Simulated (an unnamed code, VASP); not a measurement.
## Ga7As in VASP and in the unnamed code

```
Ga As
1.0
     6.47205    0.00000    0.00000
    -3.23602    5.60496    0.00000
     0.00000    0.00000    5.15867
Ga As
7 1
Direct
  0.49963 0.99926 0.00000
  0.49963 0.50037 0.00000
  0.00074 0.50037 0.00000
  0.33925 0.16963 0.50000
  0.83037 0.16963 0.50000
  0.83037 0.66075 0.50000
  0.33333 0.66667 0.50000
  0.00000 0.00000 0.00000
```

Change from the starting cell: species swapped into the Mg7Sn type (P-6m2, No. 187).

Alike in both runs: task relaxation of cell and atoms; functional PBE; k mesh 3 × 3 × 3; occupations gaussian, width 0.2 eV; no spin polarisation.

```csv
,VASP,unnamed code
version,VASP 6.6.1,unnamed code
potentials or method,"VASP PAW PBE potentials, release 64 (Ga_d, As), cutoff 600 eV","scalar-relativistic, plane waves, PAW"
valence electrons in the cell,96,106
```

The unnamed code gave:

* gap on the k mesh at the Fermi level, each at its own relaxed structure (eV): none
* relaxed volume (Å³/atom): 19.65
* relaxed cell length with the largest relative difference (Å): 6.135

Question: Which values does VASP return?

Answer: gap on the k mesh at the Fermi level, each at its own relaxed structure (eV): none; relaxed volume (Å³/atom): 19.42; relaxed cell length with the largest relative difference (Å): 6.088.

A gap of «none» marks a metal or a gap that the smearing closes. VASP's potentials hold 96 valence electrons a cell and the unnamed code's 106, so a difference there can come from the potentials and not from the codes.

The k mesh is coarse, so the values compare programs but aren't converged. Noted on VASP's run: the volume moved by over 15 %.

Time and hardware:

|  | VASP | unnamed code |
| --- | --- | --- |
| wall time | not given | 61 s |
| run on | 1 core | 1 thread |
| processor | Intel Xeon 6975P-C (Granite Rapids) | Intel Xeon Platinum 8375C (Ice Lake) |
| launch command | `mpirun -np 1 vasp_std > vasp.out` | `dft run input.yaml --threads 1 --pin off --max-ram 2560MiB --backend cpu --events-out ev --progress --plain --runs-dir out` |

Each run was timed once on a host shared with other jobs, which can slow it. The unnamed code's time covers its whole relaxation, of 5 steps. The unnamed code was a development build. These times show the scale of the cost.
